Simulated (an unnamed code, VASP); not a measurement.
One calculation of NiO, two programs

The input INCAR:

```
SYSTEM = NiO
PREC     = Accurate       ! precision mode
ENCUT    = 700            ! plane-wave cutoff, eV
EDIFF    = 1E-6           ! SCF threshold, eV
ISMEAR   = 0              ! smearing method
SIGMA    = 0.05           ! smearing width, eV
LREAL    = .False.        ! projectors in reciprocal space
LASPH    = .True.         ! aspherical terms in the spheres
NELM     = 200            ! most SCF steps
ALGO     = Normal         ! electronic algorithm
ISIF     = 2              ! what is computed and relaxed
LWAVE    = .False.        ! write WAVECAR
LCHARG   = .False.        ! write CHGCAR
ISPIN    = 2              ! spin polarisation
MAGMOM   = 1.91 0.21      ! initial moments
LORBIT   = 11             ! projections on sites
LMAXMIX  = 4              ! l up to which the mixer works
LDAU     = .True.         ! DFT+U
LDAUTYPE = 2            
LDAUL    = 2 -1           ! shell
LDAUU    = 6.2 0          ! U, eV
LDAUJ    = 0 0          
LDAUPRINT= 1            
GGA      = PE             ! functional
NBANDS   = 23             ! bands
GGA_COMPAT= .False.
```

KPOINTS

```
Automatic mesh
0
Gamma
  12 12 12
  0 0 0
```

File POSCAR:

```
NiO
1.0
    0.0000000000      2.1870562834      2.1337134472
    2.1870562834      0.0000000000      2.1337134472
    2.1870562834      2.1870562834      0.0000000000
Ni O
1 1
Direct
    0.0000000000      0.0000000000      0.0000000000
    0.5000000000      0.5000000000      0.5000000000
```

Input for the unnamed code:

```yaml
crystal:
  lattice:
    - [0.0, 2.1870562834, 2.1337134472]
    - [2.1870562834, 0.0, 2.1337134472]
    - [2.1870562834, 2.1870562834, 0.0]
  atoms:
    - { symbol: Ni, position: [0.0, 0.0, 0.0], spin: 1.91 }
    - { symbol: O, position: [0.5, 0.5, 0.5], spin: 0.21 }
basis:
  ecutwfc: 420
kpoints:
  mp_grid: { grid: [12, 12, 12] }
hamiltonian:
  xc: pbe
  hubbard: { sites: [{ species: Ni, l: d, u_eff: 6.2 }] }
scf:
  occupations: { method: gaussian, width: 0.05 }
output:
  forces: true
  stress: true
  eigenvalues: true
  populations: true
magnetization:
  spin_polarized: true
```

Change from the starting cell: strain +0.0250 x Voigt [1, 1, 0, 0, 0, 0], atoms carried along.

Alike in both runs: task single point; functional PBE; k mesh 12 × 12 × 12; occupations gaussian, width 0.05 eV; collinear spin; Hubbard terms Ni d U = 6.2 eV.

|  | VASP | unnamed code |
| --- | --- | --- |
| version | VASP 6.6.1 | unnamed code |
| potentials or method | VASP PAW PBE potentials, release 64 (Ni_sv_GW, O) | scalar-relativistic, plane waves, PAW |
| plane-wave cutoff (eV) | 700 | 420 |
| valence electrons in the cell | 24 | 24 |

|  | VASP | unnamed code | unnamed code less VASP |
| --- | --- | --- | --- |
| gap on the k mesh at the Fermi level (eV) | 1.70 | 1.63 | -0.070 |
| least direct gap on the mesh (eV) | 2.72 | 2.62 | -0.096 |
| pressure (GPa) | -9.9 | -7.8 | +2.11 |
| traceless stress, the component that is largest in VASP (GPa) | 2.47 | 2.52 | +0.052 |
| net moment per atom (μB) | 1.00 | 1.00 | 0.000 |
| size of the moment on the site where the two differ most (μB) | 1.80 | 1.74 | -0.061 |

Site moments also hang on the region over which each program counts them. The programs project onto different local orbitals, so the same U acts differently, and such runs can settle in different states.

How long it took:

|  | unnamed code | VASP |
| --- | --- | --- |
| wall time | 21 s | not given |
| run on | 1 thread | 1 core |
| processor | Arm Neoverse V2 | Intel Xeon 6975P-C (Granite Rapids) |
| launch command | `dft run input.yaml --threads 1 --pin off --max-ram 2560MiB --backend cpu --events-out ev --progress --plain --runs-dir out` | `mpirun -np 1 vasp_std > vasp.out` |

Each time is that of a single run on a host shared with other jobs, which can slow it. A time includes anything else that the run computed. The unnamed code was a development build. These times show the scale of the cost.
